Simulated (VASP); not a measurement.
# TePb (Fm-3m) in VASP: single point with PBE

Aim: the single point of TePb with PBE.

All numbers are computed with VASP 6.6.1; they aren't measurements. Logs are shortened: lines on timing, memory, paths and dates and some standing lists are left out, and cuts for length are marked.

## 1. The cell of the first run

Symmetry: Fm-3m, No. 225, cubic system. Conventional cell: a = 6.534 Å, b = 6.534 Å, c = 6.534 Å, α = 90.00°, β = 90.00°, γ = 90.00°. Pb (site symmetry m-3m) has 6 Te at 3.27 Å within 4.3 Å. Within 4.3 Å of Te (site symmetry m-3m) lie 6 Pb at 3.27 Å.

## 2. Single point, PBE, non-collinear spin, zero start, spin-orbit coupling

INCAR reads:

```
  PREC = Accurate
  ENCUT = 500
  EDIFF = 1E-6
  ISMEAR = 0
  SIGMA = 0.01
  LREAL = F
  LASPH = T
  NELM = 200
  ALGO = Normal
  ISIF = 2
  LWAVE = F
  LCHARG = T
  MAGMOM = 0 0 0 0 0 0
  LORBIT = 11
  LSORBIT = T
  GGA_COMPAT = F
  LORBMOM = T
  GGA = PE
  LVHAR = T
  NBANDS = 32
```

KPOINTS reads:

```
regular mesh
0
Gamma
  10 10 10
```

POSCAR reads:

```
TePb
1.0
    0.0000000000      3.2672012212      3.2672012212
    3.2672012212      0.0000000000      3.2672012212
    3.2672012212      3.2672012212      0.0000000000
Pb Te
1 1
Direct
    0.0000000000      0.0000000000      0.0000000000
    0.5000000000      0.5000000000      0.5000000000
```

Potentials or basis: VASP PAW PBE potentials, release 64 (Pb_d, Te).

Started as:

```
$ cat potpaw_PBE.64/Pb_d/POTCAR potpaw_PBE.64/Te/POTCAR > POTCAR
$ mpirun -np 1 vasp_ncl > vasp.out
```

OUTCAR:

```text
PREC = Accurate
   ENCUT = 500
   EDIFF = 1E-6
   ISMEAR = 0
   LREAL = F
   LASPH = T
   NELM = 200
   ISIF = 2
   LORBIT = 11
   LSORBIT = T
   GGA = PE

 ion  position               nearest neighbor table
   1  0.000  0.000  0.000-   2 3.27   2 3.27   2 3.27   2 3.27   2 3.27   2 3.27
   2  0.500  0.500  0.500-   1 3.27   1 3.27   1 3.27   1 3.27   1 3.27   1 3.27

  LATTYP: Found a face centered cubic cell.
 ALAT       =     6.5344024424

  Lattice vectors:

 A1 = (   0.0000000000,   3.2672012212,   3.2672012212)
 A2 = (   3.2672012212,   0.0000000000,   3.2672012212)
 A3 = (   3.2672012212,   3.2672012212,   0.0000000000)

Analysis of symmetry for initial positions (statically):
=====================================================================
 Subroutine PRICEL returns:
 Original cell was already a primitive cell.

 Routine SETGRP: Setting up the symmetry group for a
 face centered cubic supercell.

 Subroutine GETGRP returns: Found 48 space group operations
 (whereof 48 operations were pure point group operations)
 out of a pool of 48 trial point group operations.

The static configuration has the point symmetry O_h .

Analysis of symmetry for dynamics (positions and initial velocities):
=====================================================================
 Subroutine PRICEL returns:
 Original cell was already a primitive cell.

 Routine SETGRP: Setting up the symmetry group for a
 face centered cubic supercell.

 Subroutine GETGRP returns: Found 48 space group operations
 (whereof 48 operations were pure point group operations)
 out of a pool of 48 trial point group operations.

The dynamic configuration has the point symmetry O_h .

Analysis of structural, dynamic, and magnetic symmetry:
=====================================================================
 Subroutine PRICEL returns:
 Original cell was already a primitive cell.

 Routine SETGRP: Setting up the symmetry group for a
 face centered cubic supercell.

 Subroutine GETGRP returns: Found 48 space group operations
 (whereof 48 operations were pure point group operations)
 out of a pool of 48 trial point group operations.

The overall configuration has the point symmetry O_h .

 Subroutine INISYM returns: Found 48 space group operations
 (whereof 48 operations are pure point group operations),
 and found     1 'primitive' translations

----------------------------------------------------------------------------------------

                                     Primitive cell

  volume of cell :      69.7522

  direct lattice vectors                    reciprocal lattice vectors
     0.000000000  3.267201221  3.267201221    -0.153036182  0.153036182  0.153036182
     3.267201221  0.000000000  3.267201221     0.153036182 -0.153036182  0.153036182
     3.267201221  3.267201221  0.000000000     0.153036182  0.153036182 -0.153036182

  length of vectors
     4.620520278  4.620520278  4.620520278     0.265066442  0.265066442  0.265066442

  position of ions in fractional coordinates (direct lattice)
     0.000000000  0.000000000  0.000000000
     0.500000000  0.500000000  0.500000000

  ion indices of the primitive-cell ions
   primitive index   ion index
                 1           1
                 2           2

----------------------------------------------------------------------------------------

 KPOINTS: regular mesh

Automatic generation of k-mesh.
 Grid dimensions read from file:
 generate k-points for:   10   10   10

 Generating k-lattice:

  Cartesian coordinates                     Fractional coordinates (reciprocal lattice)
    -0.015303618  0.015303618  0.015303618     0.100000000  0.000000000  0.000000000
     0.015303618 -0.015303618  0.015303618     0.000000000  0.100000000  0.000000000
[... 97 lines left out ...]

 number of electron      20.0000002 magnetization       0.0000000     -0.0000000     -0.0000000

 number of electron      20.0000002 magnetization      -0.0000000      0.0000000      0.0000000

 Free energy of the ion-electron system (eV)
  ---------------------------------------------------
  ext. energy  EPLUGINS =         0.00000000
  ---------------------------------------------------
  free energy    TOTEN  =        -8.05328221 eV

  energy without entropy =       -8.05328221  energy(sigma->0) =       -8.05328221

 E-fermi :   5.3088     XC(G=0):  -9.1432

 val. band max:        5.2649983565   @ k =   0.5000   0.0000   0.0000
 cond. band min:       5.3663539914   @ k =   0.5000   0.0000   0.0000
 fundamental gap:      0.1013556349
 Fermi energy:         5.3088020794

 k-point     1 :       0.0000    0.0000    0.0000
  band No.  band energies     occupation
      1     -12.8952      1.00000
      2     -12.8952      1.00000
      3     -12.8952      1.00000
      4     -12.8952      1.00000
      5     -10.3402      1.00000
      6     -10.3402      1.00000
[... 829 lines left out ...]
     31      14.8196      0.00000
     32      14.8196      0.00000

 [... further k-points ...]

------------------------ aborting loop because EDIFF is reached ----------------------------------------

  FORCE on cell =-STRESS in cart. coord.  units (eV):
  Direction    XX          YY          ZZ          XY          YZ          ZX
  --------------------------------------------------------------------------------------
  -------------------------------------------------------------------------------------
  Total        0.2434439      0.2434439      0.2434439     -0.0000000     -0.0000000     -0.0000000
  in kB        5.5918023      5.5918023      5.5918023     -0.0000000     -0.0000000     -0.0000000
  external PRESSURE =       5.5918023 kB  Pullay stress =       0.0000000 kB

 VOLUME and BASIS-vectors are now :
 -----------------------------------------------------------------------------
  energy-cutoff  :      500.00
  volume of cell :       69.75
      direct lattice vectors                 reciprocal lattice vectors
     0.000000000  3.267201221  3.267201221    -0.153036182  0.153036182  0.153036182
     3.267201221  0.000000000  3.267201221     0.153036182 -0.153036182  0.153036182
     3.267201221  3.267201221  0.000000000     0.153036182  0.153036182 -0.153036182

 POSITION                                       TOTAL-FORCE (eV/Angst)
 -----------------------------------------------------------------------------------
      0.00000      0.00000      0.00000         0.000000      0.000000      0.000000
      3.26720      3.26720      3.26720        -0.000000      0.000000     -0.000000
 -----------------------------------------------------------------------------------
    total drift:                               -0.000000      0.000000      0.000000

  FREE ENERGIE OF THE ION-ELECTRON SYSTEM (eV)
  ---------------------------------------------------
  free  energy   TOTEN  =        -8.0532822094 eV

  energy  without entropy=       -8.0532822094  energy(sigma->0) =       -8.05328221

 orbital moment (x)

 # of ion     p       d       tot
 ----------------------------------------
  1         0.000  -0.000  -0.000
  2         0.000  -0.000  -0.000
 ----------------------------------------
            0.000  -0.000  -0.000

 orbital moment (y)

 # of ion     p       d       tot
 ----------------------------------------
  1         0.000  -0.000  -0.000
  2         0.000   0.000   0.000
 ----------------------------------------
            0.000  -0.000  -0.000

 orbital moment (z)

 # of ion     p       d       tot
 ----------------------------------------
  1        -0.000   0.000  -0.000
  2         0.000   0.000   0.000
 ----------------------------------------
           -0.000   0.000  -0.000

 Spin-Orbit-Coupling matrix elements

 Ion:    1  E_soc:     -0.8964063
 l=   1
     0.0000000    -0.0821637    -0.0821637
    -0.0821637     0.0000000    -0.0821637
    -0.0821637    -0.0821637     0.0000000
 l=   2
     0.0000000    -0.0134460     0.0000000    -0.0134460    -0.0537914
    -0.0134460     0.0000000    -0.0403435    -0.0134460    -0.0134478
     0.0000000    -0.0403435     0.0000000    -0.0403435     0.0000000
    -0.0134460    -0.0134460    -0.0403435     0.0000000    -0.0134478
    -0.0537914    -0.0134478     0.0000000    -0.0134478     0.0000000
 l=   3
     0.0000000     0.0000000     0.0000000     0.0000000     0.0000000     0.0000000     0.0000000
     0.0000000     0.0000000     0.0000000     0.0000000     0.0000000     0.0000000     0.0000000
     0.0000000     0.0000000     0.0000000     0.0000000     0.0000000     0.0000000     0.0000000
     0.0000000     0.0000000     0.0000000     0.0000000     0.0000000     0.0000000     0.0000000
     0.0000000     0.0000000     0.0000000     0.0000000     0.0000000     0.0000000     0.0000000
     0.0000000     0.0000000     0.0000000     0.0000000     0.0000000     0.0000000     0.0000000
     0.0000000     0.0000000     0.0000000     0.0000000     0.0000000     0.0000000     0.0000000

 Ion:    2  E_soc:     -0.2179715
 l=   1
     0.0000000    -0.0363656    -0.0363656
    -0.0363656     0.0000000    -0.0363656
    -0.0363656    -0.0363656     0.0000000
 l=   2
     0.0000000    -0.0000089     0.0000000    -0.0000089     0.0000458
    -0.0000089     0.0000000     0.0000344    -0.0000089     0.0000115
     0.0000000     0.0000344     0.0000000     0.0000344     0.0000000
    -0.0000089    -0.0000089     0.0000344     0.0000000     0.0000115
     0.0000458     0.0000115     0.0000000     0.0000115     0.0000000
 l=   3
     0.0000000     0.0000000     0.0000000     0.0000000     0.0000000     0.0000000     0.0000000
     0.0000000     0.0000000     0.0000000     0.0000000     0.0000000     0.0000000     0.0000000
     0.0000000     0.0000000     0.0000000     0.0000000     0.0000000     0.0000000     0.0000000
     0.0000000     0.0000000     0.0000000     0.0000000     0.0000000     0.0000000     0.0000000
     0.0000000     0.0000000     0.0000000     0.0000000     0.0000000     0.0000000     0.0000000
     0.0000000     0.0000000     0.0000000     0.0000000     0.0000000     0.0000000     0.0000000
     0.0000000     0.0000000     0.0000000     0.0000000     0.0000000     0.0000000     0.0000000

 total charge

# of ion       s       p       d       tot
------------------------------------------
    1        1.452   0.587   9.831  11.871
    2        1.377   1.982   0.017   3.375
--------------------------------------------------
tot          2.829   2.569   9.848  15.246

 magnetization (x)

# of ion       s       p       d       tot
------------------------------------------
    1        0.000   0.000   0.000   0.000
    2        0.000   0.000   0.000   0.000
--------------------------------------------------
tot          0.000   0.000   0.000   0.000

 magnetization (y)

# of ion       s       p       d       tot
------------------------------------------
    1       -0.000   0.000  -0.000  -0.000
    2        0.000   0.000   0.000   0.000
--------------------------------------------------
tot         -0.000   0.000  -0.000  -0.000

 magnetization (z)

# of ion       s       p       d       tot
------------------------------------------
    1        0.000   0.000   0.000   0.000
    2        0.000   0.000   0.000   0.000
--------------------------------------------------
tot          0.000   0.000   0.000   0.000
```

Run time: 3.2 min. Hardware: 1 thread of Oxide Virtual Turin-like, shared host; peak memory 0.43 GiB.

Results:

```
Free energy                                           : -8.0533 eV
Pressure                                              : 0.6 GPa
Net moment                                            : 0.00 μB per cell
Valence electrons inside the program's atomic spheres : Pb 11.87; Te 3.38
```

Moments on the atoms (μB; x, y, z):
```
Pb  0.00 0.00 0.00
Te  0.00 0.00 0.00
```
